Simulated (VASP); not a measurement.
# AlFe (Pm-3m) in VASP: electric field gradients with r2SCAN

Aim: the electric field gradients of AlFe with r2SCAN.

All numbers are computed with VASP 6.6.1; they aren't measurements. Logs are shortened: lines on timing, memory, paths and dates and some standing lists are left out, and cuts for length are marked.

## (1) The cell of the first run

Symmetry: Pm-3m, No. 221, cubic system. The conventional cell has a = 2.846 Å, b = 2.846 Å, c = 2.846 Å, α = 90.00°, β = 90.00°, γ = 90.00°. Al (site symmetry m-3m) has 8 Fe at 2.46 Å and 6 Al at 2.85 Å within 3.3 Å. Within 3.3 Å of Fe (site symmetry m-3m) lie 8 Al at 2.46 Å and 6 Fe at 2.85 Å.

## (2) Electric field gradients, r2SCAN

POSCAR reads:

```
AlFe
1.0
    2.8455060000      0.0000000000      0.0000000000
    0.0000000000      2.8455060000      0.0000000000
    0.0000000000      0.0000000000      2.8455060000
Al Fe
1 1
Direct
    0.0000000000      0.0000000000      0.0000000000
    0.5000000000      0.5000000000      0.5000000000
```

INCAR.step1 reads:

```
ALGO = Normal
EDIFF = 1E-4
ENCUT = 520
GGA = PE
ISMEAR = -1
LASPH = T
LCHARG = F
LREAL = F
LWAVE = T
NBANDS = 12
NELM = 60
PREC = Accurate
SIGMA = 0.08
```

INCAR.step2 reads:

```
ALGO = Normal
EDIFF = 1E-8
ENCUT = 520
ISIF = 2
ISMEAR = -1
ISTART = 1
LASPH = T
LCHARG = F
LEFG = T
LMIXTAU = T
LREAL = F
LWAVE = F
METAGGA = R2SCAN
NBANDS = 12
NELM = 60
PREC = Accurate
SIGMA = 0.08
```

KPOINTS reads:

```
k-points
0
Gamma
  14 14 14
```

Potentials or basis: VASP PAW PBE potentials, release 64 (Al, Fe).

Started as:

```sh
$ cat potpaw_PBE.64/Al/POTCAR potpaw_PBE.64/Fe/POTCAR > POTCAR
$ cp INCAR.step1 INCAR
$ mpirun -np 1 vasp_std > vasp.out
$ cp INCAR.step2 INCAR
$ mpirun -np 1 vasp_std > vasp.out
```

OUTCAR:

```text
EDIFF = 1E-8
   ENCUT = 520
   ISIF = 2
   ISMEAR = -1
   ISTART = 1
   LASPH = T
   LREAL = F
   METAGGA = R2SCAN
   NELM = 60
   PREC = Accurate

 ion  position               nearest neighbor table
   1  0.000  0.000  0.000-   2 2.46   2 2.46   2 2.46   2 2.46   2 2.46   2 2.46   2 2.46   2 2.46

   2  0.500  0.500  0.500-   1 2.46   1 2.46   1 2.46   1 2.46   1 2.46   1 2.46   1 2.46   1 2.46

  LATTYP: Found a simple cubic cell.
 ALAT       =     2.8455060000

  Lattice vectors:

 A1 = (   2.8455060000,   0.0000000000,   0.0000000000)
 A2 = (   0.0000000000,   2.8455060000,   0.0000000000)
 A3 = (   0.0000000000,   0.0000000000,   2.8455060000)

Analysis of symmetry for initial positions (statically):
=====================================================================
 Subroutine PRICEL returns:
 Original cell was already a primitive cell.

 Routine SETGRP: Setting up the symmetry group for a
 simple cubic supercell.

 Subroutine GETGRP returns: Found 48 space group operations
 (whereof 48 operations were pure point group operations)
 out of a pool of 48 trial point group operations.

The static configuration has the point symmetry O_h .

Analysis of symmetry for dynamics (positions and initial velocities):
=====================================================================
 Subroutine PRICEL returns:
 Original cell was already a primitive cell.

 Routine SETGRP: Setting up the symmetry group for a
 simple cubic supercell.

 Subroutine GETGRP returns: Found 48 space group operations
 (whereof 48 operations were pure point group operations)
 out of a pool of 48 trial point group operations.

The dynamic configuration has the point symmetry O_h .

 Subroutine INISYM returns: Found 48 space group operations
 (whereof 48 operations are pure point group operations),
 and found     1 'primitive' translations

----------------------------------------------------------------------------------------

                                     Primitive cell

  volume of cell :      23.0398

  direct lattice vectors                    reciprocal lattice vectors
     2.845506000  0.000000000  0.000000000     0.351431345  0.000000000  0.000000000
     0.000000000  2.845506000  0.000000000     0.000000000  0.351431345  0.000000000
     0.000000000  0.000000000  2.845506000     0.000000000  0.000000000  0.351431345

  length of vectors
     2.845506000  2.845506000  2.845506000     0.351431345  0.351431345  0.351431345

  position of ions in fractional coordinates (direct lattice)
     0.000000000  0.000000000  0.000000000
     0.500000000  0.500000000  0.500000000

  ion indices of the primitive-cell ions
   primitive index   ion index
                 1           1
                 2           2

----------------------------------------------------------------------------------------

 KPOINTS: k-points

Automatic generation of k-mesh.
 Grid dimensions read from file:
 generate k-points for:   14   14   14

 Generating k-lattice:

  Cartesian coordinates                     Fractional coordinates (reciprocal lattice)
     0.025102239  0.000000000  0.000000000     0.071428571  0.000000000  0.000000000
     0.000000000  0.025102239  0.000000000     0.000000000  0.071428571  0.000000000
     0.000000000  0.000000000  0.025102239     0.000000000  0.000000000  0.071428571

  Length of vectors
     0.025102239  0.025102239  0.025102239

  Shift w.r.t. Gamma in fractional coordinates (k-lattice)
     0.000000000  0.000000000  0.000000000

 Subroutine IBZKPT returns following result:
 ===========================================

 Found    120 irreducible k-points:

 Following reciprocal coordinates:
            Coordinates               Weight
  0.000000  0.000000  0.000000      1.000000
  0.071429  0.000000  0.000000      6.000000
  0.142857  0.000000  0.000000      6.000000
  0.214286  0.000000  0.000000      6.000000
  0.285714  0.000000  0.000000      6.000000
  0.357143  0.000000  0.000000      6.000000
[... 16 lines left out ...]
  0.285714  0.214286  0.000000     24.000000
  0.357143  0.214286  0.000000     24.000000
 [... further k-points ...]
   k-points           NKPTS =    120   k-points in BZ     NKDIM =    120   number of bands    NBANDS=     12
   number of dos      NEDOS =    301   number of ions     NIONS =      2
   total plane-waves  NPLWV =  13824
   dimension x,y,z NGX =    24 NGY =   24 NGZ =   24
   dimension x,y,z NGXF=    48 NGYF=   48 NGZF=   48
   ions per type =               1   1
   NGX,Y,Z   is equivalent  to a cutoff of  14.02, 14.02, 14.02 a.u.
   NGXF,Y,Z  is equivalent  to a cutoff of  28.04, 28.04, 28.04 a.u.
 SYSTEM =  unknown system
   PREC   = accura    normal or accurate (medium, high low for compatibility)
   ISTART =      1    job   : 0-new  1-cont  2-samecut
   ICHARG =      0    charge: 1-file 2-atom 10-const
   ISPIN  =      1    spin polarized calculation?
   LNONCOLLINEAR =      F non collinear calculations
   LSORBIT =      F    spin-orbit coupling
   LASPH  =      T    aspherical Exc in radial PAW
   ENCUT  =  520.0 eV  38.22 Ry    6.18 a.u.   5.29  5.29  5.29*2*pi/ulx,y,z
   NELM   =     60;   NELMIN=  2; NELMDL=  0     # of ELM steps
   EDIFF  = 0.1E-07   stopping-criterion for ELM
   LREAL  =      F    real-space projection
   EDIFFG = 0.1E-06   stopping-criterion for IOM
   NSW    =      0    number of steps for IOM
   IBRION =     -1    ionic relax: 0-MD 1-quasi-New 2-CG
   NFREE  =      0    steps in history (QN), initial steepest desc. (CG)
   ISIF   =      2    stress and relaxation
   ISYM   =      2    0-nonsym 1-usesym 2-fastsym
   POTIM  = 0.5000    time-step for ionic-motion
   TEBEG  =    0.0;   TEEND  =   0.0 temperature during run
   PSTRESS=    0.0 pullay stress
   NELECT =      11.0000    total number of electrons
   NUPDOWN=      -1.0000    fix difference up-down
   EMIN   =  10.00;   EMAX   =-10.00  energy-range for DOS
   EFERMI =   0.00;   METHOD = LEGACY
   ISMEAR =    -1;   SIGMA  =   0.08  broadening in eV -4-tet -1-fermi 0-gaus
   EFERMI_NEDOS =   21; number of points for ismear=-14 and -15
   IALGO  =     38    algorithm
   IMIX   =      4    mixing-type and parameters
     AMIX     =   0.40;   BMIX     =  1.00
     AMIX_MAG =   1.60;   BMIX_MAG =  1.00
  volume/ion in A,a.u.               =      11.52        77.74
  Fermi-wavevector in a.u.,A,eV,Ry     =   1.279517  2.417937 22.274982  1.637165
  Thomas-Fermi vector in A             =   2.411998
   LORBIT       =      0    0 simple, 1 ext, 2 COOP (PROOUT), +10 PAW based schemes
   METAGGA = R2SCAN    functional components
   LHFCALC =     F    Hartree Fock is set to
   AEXX    =    0.0000 exact exchange contribution
   IVDW    =     0    specifies the selected vdW correction
   LEPSILON=     F    determine dielectric tensor
   LRPA    =     F    only Hartree local field effects (RPA)
 non-spin polarized calculation
  energy-cutoff  :      520.00
  volume of cell :       23.04
 maximum number of plane-waves:       639
 NGX is ok and might be reduce to    24
   NGX = 11   NGY = 11   NGZ = 11

 number of electron      11.0000003 magnetization

 Free energy of the ion-electron system (eV)
  ---------------------------------------------------
  ext. energy  EPLUGINS =         0.00000000
  ---------------------------------------------------
  free energy    TOTEN  =       -21.31171437 eV

  energy without entropy =      -21.25333569  energy(sigma->0) =      -21.28252503

 E-fermi :   8.0303     XC(G=0): -13.2566

 val. band max:        8.0295432795   @ k =   0.4286   0.1429   0.0714
 cond. band min:       8.0310938722   @ k =   0.0714   0.0714   0.0000
 fundamental gap:      0.0015505927
 Fermi energy:         8.0303488754

 k-point     1 :       0.0000    0.0000    0.0000
  band No.  band energies     occupation
      1      -2.9533      2.00000
      2       5.7840      2.00000
      3       5.7840      2.00000
      4       8.1645      0.31517
      5       8.1645      0.31517
      6       8.1645      0.31515
      7      15.1830      0.00000
      8      15.1830      0.00000
      9      15.1830      0.00000
     10      18.0879      0.00000
     11      18.0879      0.00000
     12      25.9073      0.00000
[... 331 lines left out ...]
 k-point    24 :       0.3571    0.2143    0.0000
  band No.  band energies     occupation
      1       0.3219      2.00000
      2       4.4548      2.00000
      3       6.2509      2.00000
      4       7.0297      1.99999
      5       7.3574      1.99956
      6       7.8661      1.77243
      7      10.0413      0.00000
      8      13.8452      0.00000
      9      17.7169      0.00000
     10      19.3414      0.00000
     11      21.7541      0.00000
     12      24.2588      0.00000

 [... further k-points ...]

------------------------ aborting loop because EDIFF is reached ----------------------------------------

  FORCE on cell =-STRESS in cart. coord.  units (eV):
  Direction    XX          YY          ZZ          XY          YZ          ZX
  --------------------------------------------------------------------------------------
  -------------------------------------------------------------------------------------
  Total       -0.0688526     -0.0688526     -0.0688526      0.0000000     -0.0000000     -0.0000000
  in kB       -4.7879829     -4.7879829     -4.7879829      0.0000000     -0.0000000     -0.0000000
  external PRESSURE =      -4.7879829 kB  Pullay stress =       0.0000000 kB

 VOLUME and BASIS-vectors are now :
 -----------------------------------------------------------------------------
  energy-cutoff  :      520.00
  volume of cell :       23.04
      direct lattice vectors                 reciprocal lattice vectors
     2.845506000  0.000000000  0.000000000     0.351431345  0.000000000  0.000000000
     0.000000000  2.845506000  0.000000000     0.000000000  0.351431345  0.000000000
     0.000000000  0.000000000  2.845506000     0.000000000  0.000000000  0.351431345

 POSITION                                       TOTAL-FORCE (eV/Angst)
 -----------------------------------------------------------------------------------
      0.00000      0.00000      0.00000         0.000000      0.000000      0.000000
      1.42275      1.42275      1.42275         0.000000      0.000000      0.000000
 -----------------------------------------------------------------------------------
    total drift:                                0.000000     -0.000000     -0.000000

  FREE ENERGIE OF THE ION-ELECTRON SYSTEM (eV)
  ---------------------------------------------------
  free  energy   TOTEN  =       -21.3117143689 eV

  energy  without entropy=      -21.2533356891  energy(sigma->0) =      -21.28252503

 Electric field gradients (V/A^2)
---------------------------------------------------------------------
 ion       V_xx      V_yy      V_zz      V_xy      V_xz      V_yz
---------------------------------------------------------------------
   1       0.000    -0.000    -0.000     0.000     0.000    -0.000
   2      -0.000     0.000    -0.000    -0.000     0.000    -0.000
---------------------------------------------------------------------

 Electric field gradients after diagonalization (V/A^2)
 (convention: |V_zz| > |V_xx| > |V_yy|)
----------------------------------------------------------------------
 ion       V_xx      V_yy      V_zz     asymmetry (V_yy - V_xx)/ V_zz
----------------------------------------------------------------------
   1      -0.000     0.000    -0.000      -0.542
   2      -0.000    -0.000     0.000       0.597
----------------------------------------------------------------------

           NMR quadrupolar parameters

 Cq : quadrupolar parameter    Cq=e*Q*V_zz/h
 eta: asymmetry parameters     (V_yy - V_xx)/ V_zz
 Q  : nuclear electric quadrupole moment in mb (millibarn)
----------------------------------------------------------------------
 ion       Cq(MHz)       eta       Q (mb)
----------------------------------------------------------------------
   1      -0.000      -0.542       1.000
   2       0.000       0.597       1.000
----------------------------------------------------------------------
```

It took 79 s on 1 thread of Intel Xeon Platinum 8259CL at 2.50GHz (Skylake/Cascade Lake), shared host; peak memory 0.17 GiB.

What came out:

```
Free energy                             : -21.3117 eV
Pressure                                : -0.5 GPa
Band gap on the k mesh                  : zero (an odd number of electrons rules out a gap without spin polarisation)
Largest electric field gradient by atom : under 0.05 V/Å² on every atom
```

Levels at points of the mesh, in eV from the Fermi level:
| k point | band 4 | band 5 | band 6 | band 7 | band 8 | band 9 |
| --- | --- | --- | --- | --- | --- | --- |
| (0.00, 0.00, 0.00) | 0.13 | 0.13 | 0.13 | 7.15 | 7.15 | 7.15 |
| (0.50, 0.00, 0.00) | -0.93 | -0.93 | 0.27 | 1.61 | 9.27 | 12.05 |
| (0.50, 0.50, 0.00) | -2.18 | -0.68 | -0.68 | 1.15 | 3.97 | 4.95 |
| (0.50, 0.50, 0.50) | 1.20 | 1.20 | 3.27 | 3.27 | 3.27 | 5.49 |

Caveat: the PAW data sets were made with another functional, which shifts forces and pressure a little; the run has no spin polarisation. Spin polarisation is off, so any magnetic state and its effect on volume and gap are missing.
